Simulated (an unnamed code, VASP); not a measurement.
# Two plane-wave programs on PtSe

The input POSCAR:

```
PtSe
1.0
    0.0000000000      3.0374472300      3.0374472300
    3.0374472300      0.0000000000      3.0374472300
    3.0374472300      3.0374472300      0.0000000000
Pt Se
1 1
Direct
    0.0000000000      0.0000000000      0.0000000000
    0.2500000000      0.2500000000      0.2500000000
```

Contents of INCAR.step1:

```
ALGO = Normal ; EDIFF = 1E-4
ENCUT = 600 ; GGA = PE
ISMEAR = -1 ; LASPH = True
LCHARG = False ; LREAL = False
LWAVE = True ; NELM = 60
PREC = Accurate ; SIGMA = 0.05
```

INCAR.step2

```
ALGO = Normal ; EDIFF = 1E-7
EDIFFG = -0.01 ; ENCUT = 600
IBRION = 2 ; ISIF = 3
ISMEAR = -1 ; ISTART = 1
LASPH = True ; LCHARG = False
LMIXTAU = True ; LREAL = False
LWAVE = False ; METAGGA = R2SCAN
NELM = 60 ; NSW = 60
PREC = Accurate ; SIGMA = 0.05
```

Contents of KPOINTS:

```
k-points
0
Gamma
  8 8 8
```

Contents of input.yaml:

```yaml
crystal:
  lattice:
    - [0.0, 3.03744723, 3.03744723]
    - [3.03744723, 0.0, 3.03744723]
    - [3.03744723, 3.03744723, 0.0]
  atoms:
    - { symbol: Pt, position: [0.0, 0.0, 0.0] }
    - { symbol: Se, position: [0.25, 0.25, 0.25] }
hamiltonian:
  xc: r2scan
  pseudopotentials: { kind: paw }
kpoints:
  mp_grid: { grid: [8, 8, 8] }
scf:
  occupations: { method: fermi_dirac, width: 0.05 }
output:
  forces: true
  stress: true
  eigenvalues: true
relax:
  f_tol: 0.01
  max_steps: 40
  cell: { stress_tol: 0.05 }
```

Alike in both runs: task relaxation of cell and atoms; functional r2SCAN; k mesh 8 × 8 × 8; occupations fermi-dirac, width 0.05 eV; no spin polarisation.

```csv
,VASP,unnamed code
version,VASP 6.6.1,unnamed code
potentials or method,"VASP PAW PBE potentials, release 64 (Pt, Se)",unnamed-code PAW
plane-wave cutoff (eV),600,500
valence electrons in the cell,16,34
```

```csv
,VASP,unnamed code,unnamed code less VASP
"gap on the k mesh at the Fermi level, each at its own relaxed structure (eV)",none,none,-
relaxed volume (Å³/atom),22.46,22.46,+0.001
relaxed cell length with the largest relative difference (Å),3.990,3.990,+0.0001
```

VASP's potentials were made for PBE, not for r2SCAN. A gap of «none» marks a metal or a gap that the smearing closes. VASP's potentials hold 16 valence electrons a cell and the unnamed code's 34, so a difference there can come from the potentials and not from the codes.

Spin-orbit coupling is off throughout. Noted on VASP's run: the volume moved by over 15 %. Noted on the unnamed code's run: the volume moved by over 15 %; the plane-wave basis is chosen anew once the cell has moved, so the energies of steps on either side of that aren't comparable.

How long it took:

- unnamed code: 22 s of wall time on 2 threads of an Arm Neoverse V2, started by `dft run input.yaml --threads 2 --pin off --max-ram 5632MiB --backend cpu --events-out ev --progress --plain --runs-dir out`.

Each time is that of a single run on a host shared with other jobs, which can slow it. The unnamed code's time covers its whole relaxation, of 6 steps. The unnamed code was a development build. These times show the scale of the cost.
